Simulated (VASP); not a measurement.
# NbTeS: relaxation of the atoms with PBE+D3(BJ)

NbTeS, a slab with vacuum:

```
Nb S Te
1.0
     3.62724    0.00000    0.00000
    -1.81362    3.14128    0.00000
     0.00000    0.00000   32.00000
Nb S Te
1 1 1
Direct
  0.00000 0.00000 0.50570
  0.33333 0.66667 0.54993
  0.33333 0.66667 0.44437
```

This cell differs from its parent crystal: biaxial strain +0.040.

```
Program                : VASP 6.6.1
Task                   : relaxation of the atoms
Functional             : PBE
Dispersion             : D3(BJ)
Potentials or basis    : VASP PAW PBE potentials, release 64 (Nb_sv, S, Te)
Cutoff                 : 520 eV
k mesh                 : 15 × 15 × 1
Occupations            : gaussian, width 0.1 eV
Spin                   : no spin polarisation
Dipole correction      : yes
Further INCAR settings : ALGO = Normal; EDIFF = 1e-07; IBRION = 2; EDIFFG = -0.01; NSW = 60
```

```json
{
  "Energy gained by relaxing": "11.2 meV/atom",
  "Ionic steps": "6",
  "Largest force after relaxing": "0.009 eV/Å",
  "Band gap on the k mesh": "zero (an odd number of electrons rules out a gap without spin polarisation)",
  "Dispersion energy per atom": "-0.323 eV"
}
```

Forces on the atoms (eV/Å):
```
Nb   0.000  0.000 -0.002
S    0.000  0.000  0.009
Te   0.000  0.000 -0.007
```

The path:
| step | energy change (eV) | largest force (eV/Å) | pressure (GPa) |
| --- | --- | --- | --- |
| 1 | 0.0000 | 0.6820 | -1.36 |
| 2 | -0.0270 | 0.2918 | -1.08 |
| 3 | -0.0336 | 0.0614 | -0.85 |
| 4 | -0.0336 | 0.0652 | -0.84 |
| 5 | -0.0337 | 0.0200 | -0.82 |
| 6 | -0.0337 | 0.0092 | -0.83 |

Final structure:
```cif
data_structure
_symmetry_space_group_name_H-M 'P 1'
_symmetry_Int_Tables_number 1
_cell_length_a 3.6272
_cell_length_b 3.6272
_cell_length_c 32.0000
_cell_angle_alpha 90.000
_cell_angle_beta 90.000
_cell_angle_gamma 120.000
_cell_volume 364.61
loop_
_atom_site_label
_atom_site_type_symbol
_atom_site_fract_x
_atom_site_fract_y
_atom_site_fract_z
_atom_site_occupancy
Nb1 Nb 0.00000 0.00000 0.50603 1
S1 S 0.33333 0.66667 0.54808 1
Te1 Te 0.33333 0.66667 0.44589 1
```

Levels at points of the mesh, in eV from the Fermi level:
| k point | band 9 | band 10 | band 11 | band 12 | band 13 | band 14 | band 15 | band 16 |
| --- | --- | --- | --- | --- | --- | --- | --- | --- |
| (0.00, 0.00, 0.00) | -3.06 | -1.61 | -0.67 | -0.67 | 1.14 | 2.66 | 2.66 | 3.12 |

It took 10 min on 1 thread of Intel(R) Xeon(R) 6975P-C (Granite Rapids), with other jobs on the host, peak memory 0.63 GiB.

Caveat: the cell differs from its parent crystal (biaxial strain +0.040); spin-orbit coupling is left out, which moves the levels of the heavy elements; an odd number of electrons without spin polarisation forces a metal; a magnetic or distorted state may lie lower.
